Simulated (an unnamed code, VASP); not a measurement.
Sc: VASP beside the unnamed code

```
Sc
1.0
     1.70687   -5.63859    0.00000
     1.70687    5.63859    0.00000
     0.00000    0.00000    5.22631
Sc
4
Cartesian
  1.7069 4.0785 5.2263
  1.7069 -1.5601 2.6131
  1.7069 -4.0785 0.0000
  1.7069 1.5601 2.6132
```

Alike in both runs: functional PBE; k mesh 6 × 6 × 4; occupations gaussian, width 0.1 eV; no spin polarisation.

The unnamed code relaxed the structure, and its values are those at the end. VASP's run is a single point on that final structure, the one shown.

|  | VASP | unnamed code |
| --- | --- | --- |
| version | VASP 6.6.1 | unnamed code |
| potentials or method | VASP PAW PBE potentials, release 64 (Sc_sv) | scalar-relativistic, plane waves, PAW |
| plane-wave cutoff (eV) | 520 | 420 |
| valence electrons in the cell | 44 | 44 |

```csv
,VASP,unnamed code,unnamed code less VASP
gap on the k mesh at the Fermi level (eV),none,none,-
pressure (GPa),0.1,0.1,-0.04
```

A gap of «none» marks a metal or a gap that the smearing closes.
